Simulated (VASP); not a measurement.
# Si2Sb5Se (I4/m) in VASP: single point with PBE

Aim: the single point of Si2Sb5Se with PBE.

All numbers are computed with VASP 6.6.1; they aren't measurements. Logs are shortened: lines on timing, memory, paths and dates and some standing lists are left out, and cuts for length are marked.

## (1) The cell of the first run

The structure is tetragonal, space group I4/m (No. 87). Conventional cell: a = 8.522 Å, b = 8.522 Å, c = 6.107 Å, α = 90.00°, β = 90.00°, γ = 90.00°. Within 3.5 Å of Si (site symmetry -4) lie 4 Sb at 2.65 Å and 2 Si at 3.05 Å. Within 3.5 Å of Sb (site symmetry m) lie 2 Si at 2.65 Å and 1 Se at 3.12 Å and 3 Sb at 3.14 to 3.50 Å. Within 4.0 Å of Sb (site symmetry 4/m) lie 2 Se at 3.05 Å and 4 Sb at 3.14 Å. Within 4.0 Å of Se (site symmetry 4/m) lie 6 Sb at 3.05 to 3.12 Å.

The cell was generated, and may not be a known phase.

## (2) Single point, PBE

File INCAR:

```
PREC = Accurate
ENCUT = 500
EDIFF = 1E-6
ISMEAR = 0
SIGMA = 0.2
LREAL = False
LASPH = True
NELM = 120
ALGO = Normal
ISIF = 2
LWAVE = False
LCHARG = True
GGA = PE
LELF = True
LVHAR = True
NBANDS = 30
GGA_COMPAT = False
```

File KPOINTS:

```
regular mesh
0
Gamma
  3 3 3
```

File POSCAR:

```
Si2Sb5Se
1.0
   -4.2610875217      4.2610875217      3.0536450157
    4.2610875217     -4.2610875217      3.0536450157
    4.2610875217      4.2610875217     -3.0536450157
Si Sb Se
2 5 1
Direct
    0.2500000000      0.7500000000      0.5000000000
    0.7500000000      0.2500000000      0.5000000000
    0.1783013302      0.6802892136      0.8585905438
    0.6802892136      0.8216986698      0.5019878834
    0.3197107864      0.1783013302      0.4980121166
    0.8216986698      0.3197107864      0.1414094562
    0.5000000000      0.5000000000      0.0000000000
    0.0000000000      0.0000000000      0.0000000000
```

Potentials or basis: VASP PAW PBE potentials, release 64 (Si, Sb, Se).

Run with:

```
cat potpaw_PBE.64/Si/POTCAR potpaw_PBE.64/Sb/POTCAR potpaw_PBE.64/Se/POTCAR > POTCAR
mpirun -np 1 vasp_std > vasp.out
```

OUTCAR:

```text
PREC = Accurate
   ENCUT = 500
   EDIFF = 1E-6
   ISMEAR = 0
   LREAL = False
   LASPH = True
   NELM = 120
   ISIF = 2
   GGA = PE

 ion  position               nearest neighbor table
   1  0.250  0.750  0.500-   3 2.65   4 2.65   5 2.65   6 2.65   2 3.05   2 3.05
   2  0.750  0.250  0.500-   4 2.65   5 2.65   6 2.65   3 2.65   1 3.05   1 3.05
   3  0.178  0.680  0.859-   1 2.65   2 2.65   8 3.12   7 3.14   6 3.50   6 3.50
   4  0.680  0.822  0.502-   1 2.65   2 2.65   8 3.12   7 3.14   5 3.50   5 3.50
   5  0.320  0.178  0.498-   1 2.65   2 2.65   8 3.12   7 3.14   4 3.50   4 3.50
   6  0.822  0.320  0.141-   2 2.65   1 2.65   8 3.12   7 3.14   3 3.50   3 3.50
   7  0.500  0.500  0.000-   8 3.05   8 3.05   5 3.14   4 3.14   6 3.14   3 3.14
   8  0.000  0.000  0.000-   7 3.05   7 3.05   5 3.12   6 3.12   3 3.12   4 3.12

  LATTYP: Found a body centered tetragonal cell.
 ALAT       =     8.5221750434
 C/A-ratio  =     0.7166351313

  Lattice vectors:

 A1 = (  -4.2610875217,   4.2610875217,   3.0536450157)
 A2 = (   4.2610875217,  -4.2610875217,   3.0536450157)
 A3 = (   4.2610875217,   4.2610875217,  -3.0536450157)

Analysis of symmetry for initial positions (statically):
=====================================================================
 Subroutine PRICEL returns:
 Original cell was already a primitive cell.

 Routine SETGRP: Setting up the symmetry group for a
 body centered tetragonal supercell.

 Subroutine GETGRP returns: Found  8 space group operations
 (whereof  8 operations were pure point group operations)
 out of a pool of 16 trial point group operations.

The static configuration has the point symmetry C_4h.

Analysis of symmetry for dynamics (positions and initial velocities):
=====================================================================
 Subroutine PRICEL returns:
 Original cell was already a primitive cell.

 Routine SETGRP: Setting up the symmetry group for a
 body centered tetragonal supercell.

 Subroutine GETGRP returns: Found  8 space group operations
 (whereof  8 operations were pure point group operations)
 out of a pool of 16 trial point group operations.

The dynamic configuration has the point symmetry C_4h.

 Subroutine INISYM returns: Found  8 space group operations
 (whereof  8 operations are pure point group operations),
 and found     1 'primitive' translations

----------------------------------------------------------------------------------------

                                     Primitive cell

  volume of cell :     221.7785

[... 88 lines left out ...]
   ISYM   =      2    0-nonsym 1-usesym 2-fastsym
   POTIM  = 0.5000    time-step for ionic-motion
   TEBEG  =    0.0;   TEEND  =   0.0 temperature during run
   PSTRESS=    0.0 pullay stress
   NELECT =      39.0000    total number of electrons
   NUPDOWN=      -1.0000    fix difference up-down
   EMIN   =  10.00;   EMAX   =-10.00  energy-range for DOS
   EFERMI =   0.00;   METHOD = LEGACY
   ISMEAR =     0;   SIGMA  =   0.20  broadening in eV -4-tet -1-fermi 0-gaus
   EFERMI_NEDOS =   21; number of points for ismear=-14 and -15
   IALGO  =     38    algorithm
   IMIX   =      4    mixing-type and parameters
     AMIX     =   0.40;   BMIX     =  1.00
     AMIX_MAG =   1.60;   BMIX_MAG =  1.00
  volume/ion in A,a.u.               =      27.72       187.08
  Fermi-wavevector in a.u.,A,eV,Ry     =   0.917184  1.733227 11.445585  0.841227
  Thomas-Fermi vector in A             =   2.042124
   LORBIT       =      0    0 simple, 1 ext, 2 COOP (PROOUT), +10 PAW based schemes
   GGA     = PE    functional components
   LHFCALC =     F    Hartree Fock is set to
   AEXX    =    0.0000 exact exchange contribution
   IVDW    =     0    specifies the selected vdW correction
   LEPSILON=     F    determine dielectric tensor
   LRPA    =     F    only Hartree local field effects (RPA)
 non-spin polarized calculation
 Gauss-broadening in eV      SIGMA  =   0.20
  energy-cutoff  :      500.00
  volume of cell :      221.78
 maximum number of plane-waves:      5645
 NGX is ok and might be reduce to    50
   NGX = 25   NGY = 25   NGZ = 25

 number of electron      39.0000000 magnetization

 Free energy of the ion-electron system (eV)
  ---------------------------------------------------
  ext. energy  EPLUGINS =         0.00000000
  ---------------------------------------------------
  free energy    TOTEN  =       -33.40680490 eV

  energy without entropy =      -33.33587227  energy(sigma->0) =      -33.37133858

 E-fermi :   6.3179     XC(G=0):  -9.4206

 val. band max:        6.2162176556   @ k =  -0.3333   0.3333   0.0000
 cond. band min:       6.3482562256   @ k =  -0.3333   0.3333   0.3333
 fundamental gap:      0.1320385700
 Fermi energy:         6.3179194934

 k-point     1 :       0.0000    0.0000    0.0000
  band No.  band energies     occupation
      1      -7.3011      2.00000
      2      -5.3600      2.00000
      3      -3.2944      2.00000
      4      -2.8086      2.00000
      5      -2.6478      2.00000
      6      -2.6478      2.00000
[... 187 lines left out ...]
     29       9.5421      0.00000
     30       9.5421      0.00000

------------------------ aborting loop because EDIFF is reached ----------------------------------------

  FORCE on cell =-STRESS in cart. coord.  units (eV):
  Direction    XX          YY          ZZ          XY          YZ          ZX
  --------------------------------------------------------------------------------------
  -------------------------------------------------------------------------------------
  Total       -0.0643995     -0.0643995      0.0926157      0.0000000     -0.0000000      0.0000000
  in kB       -0.4652367     -0.4652367      0.6690767      0.0000002     -0.0000000      0.0000000
  external PRESSURE =      -0.0871322 kB  Pullay stress =       0.0000000 kB

 VOLUME and BASIS-vectors are now :
 -----------------------------------------------------------------------------
  energy-cutoff  :      500.00
  volume of cell :      221.78
      direct lattice vectors                 reciprocal lattice vectors
    -4.261087522  4.261087522  3.053645016     0.000000000  0.117340936  0.163738744
     4.261087522 -4.261087522  3.053645016     0.117340936  0.000000000  0.163738744
     4.261087522  4.261087522 -3.053645016     0.117340936  0.117340936  0.000000000

 POSITION                                       TOTAL-FORCE (eV/Angst)
 -----------------------------------------------------------------------------------
      4.26109      0.00000      1.52682         0.000000     -0.000000      0.000000
      0.00000      4.26109      1.52682        -0.000000      0.000000      0.000000
      5.79754      1.51952      0.00000         0.027298      0.008838      0.000000
      2.74157      1.53646      3.05365        -0.008838      0.027298      0.000000
      1.51952      2.72463      0.00000         0.008838     -0.027298     -0.000000
     -1.53646      2.74157      3.05365        -0.027298     -0.008838     -0.000000
      0.00000      0.00000      3.05365         0.000000     -0.000000      0.000000
      0.00000      0.00000      0.00000        -0.000000      0.000000      0.000000
 -----------------------------------------------------------------------------------
    total drift:                                0.000000      0.000000      0.000000

  FREE ENERGIE OF THE ION-ELECTRON SYSTEM (eV)
  ---------------------------------------------------
  free  energy   TOTEN  =       -33.4068048960 eV

  energy  without entropy=      -33.3358722679  energy(sigma->0) =      -33.37133858
```

stdout:

```text
POSCAR found type information on POSCAR SiSbSe
 POSCAR found :  3 types and       8 ions
 scaLAPACK will be used
 LDA part: xc-table for (Slater+PW92), standard interpolation
 POSCAR, INCAR and KPOINTS ok, starting setup
 FFT: planning ... GRIDC
 FFT: planning ... GRID_SOFT
 FFT: planning ... GRID
 WAVECAR not read
 entering main loop
```

It took 81 s on 1 thread of Intel Xeon (Emerald Rapids), shared host; peak memory 0.35 GiB.

What came out:

* Free energy: -33.4068 eV
* Pressure: 0.0 GPa
* Largest force: 0.029 eV/Å
* Band gap on the k mesh: zero (an odd number of electrons rules out a gap without spin polarisation)

Forces on the atoms (eV/Å):
```
Si   0.000  0.000  0.000
Si   0.000  0.000  0.000
Sb   0.027  0.009  0.000
Sb  -0.009  0.027  0.000
Sb   0.009 -0.027  0.000
Sb  -0.027 -0.009  0.000
Sb   0.000  0.000  0.000
Se   0.000  0.000  0.000
```

Stress tensor (GPa, compression positive):
```
-0.05  0.00  0.00
 0.00 -0.05  0.00
 0.00  0.00  0.07
```

Levels at points of the mesh, in eV from the Fermi level:
| k point | band 15 | band 16 | band 17 | band 18 | band 19 | band 20 | band 21 | band 22 | band 23 | band 24 |
| --- | --- | --- | --- | --- | --- | --- | --- | --- | --- | --- |
| (0.00, 0.00, 0.00) | -2.85 | -2.85 | -0.97 | 0.44 | 0.44 | 0.83 | 0.87 | 2.14 | 2.14 | 2.78 |

Caveat: the k points lie up to 0.42 Å⁻¹ apart, too coarse for converged energies and pressures of a metal; spin-orbit coupling is left out, which moves the levels of the heavy elements; an odd number of electrons without spin polarisation forces a metal; a magnetic or distorted state may lie lower.

The gap in the log of VASP goes by the Fermi energy; the results here count the filled bands.